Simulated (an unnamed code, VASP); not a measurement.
## PbS in VASP and in the unnamed code

INCAR

```
PREC     = Accurate       # precision mode
ENCUT    = 400            # plane-wave cutoff, eV
EDIFF    = 1E-8           # SCF threshold, eV
ISMEAR   = -1             # smearing method
SIGMA    = 0.01           # smearing width, eV
LREAL    = False          # projectors in reciprocal space
LASPH    = True           # aspherical terms in the spheres
NELM     = 120            # most SCF steps
ALGO     = Normal         # electronic algorithm
ISIF     = 2              # what is computed and relaxed
LWAVE    = False          # write WAVECAR
LCHARG   = False          # write CHGCAR
LEFG     = True         
NBANDS   = 17             # bands
GGA_COMPAT= False
```

The input KPOINTS:

```
regular mesh
0
Gamma
  7 7 7
```

Contents of POSCAR:

```
PbS
1.0
    0.0000000000      3.0243000000      2.9650000000
    3.0243000000      0.0000000000      2.9650000000
    3.0243000000      3.0243000000      0.0000000000
Pb S
1 1
Direct
    0.0000000000      0.0000000000      0.0000000000
    0.5000000000      0.5000000000      0.5000000000
```

Input for the unnamed code:

```yaml
crystal:
  lattice:
    - [0.0, 3.0243, 2.965]
    - [3.0243, 0.0, 2.965]
    - [3.0243, 3.0243, 0.0]
  atoms:
    - { symbol: Pb, position: [0.0, 0.0, 0.0] }
    - { symbol: S, position: [0.5, 0.5, 0.5] }
kpoints:
  mp_grid: { grid: [7, 7, 7] }
scf:
  occupations: { method: fermi_dirac, width: 0.01 }
hamiltonian:
  xc: lda
  pseudopotentials: { kind: paw }
output:
  forces: true
  stress: true
  eigenvalues: true
  efg: { contact_densities: true }
```

Change from the starting cell: equal xx and yy strain of +2 %, PAW files.

Alike in both runs: task electric field gradients; functional LDA; k mesh 7 × 7 × 7; occupations fermi-dirac, width 0.01 eV; no spin polarisation.

```csv
,VASP,unnamed code
version,VASP 6.6.1,unnamed code
potentials or method,"VASP PAW LDA potentials, release 64 (Pb_d, S)","PAW with the unnamed code's default frozen-core files, scalar-relativistic"
plane-wave cutoff (eV),400,420
valence electrons in the cell,20,20
```

|  | VASP | unnamed code | unnamed code less VASP |
| --- | --- | --- | --- |
| gap on the k mesh at the Fermi level (eV) | 0.90 | 0.91 | +0.009 |
| pressure (GPa) | -4.4 | -4.5 | -0.03 |
| traceless stress, the component that is largest in VASP (GPa) | 1.34 | 1.32 | -0.013 |
| size of Vzz on the site where it differs most (V/Å²) | 57.0 | 61.1 | +4.10 |

LDA's correlation is that of Perdew and Zunger in VASP and of Perdew and Wang (1992) in the unnamed code.

Neither program's run includes spin-orbit coupling.

Run times:

- unnamed code: 2.1 s of wall time on 1 thread of an Intel Xeon 6975P-C (Granite Rapids), started by `dft run input.yaml --threads 1 --pin off --max-ram 3072MiB --backend cpu --events-out ev --progress --plain --runs-dir out`.

Each run was timed once on a host shared with other jobs, which can slow it. A time includes anything else that the run computed. The unnamed code was a development build. These times show the scale of the cost.
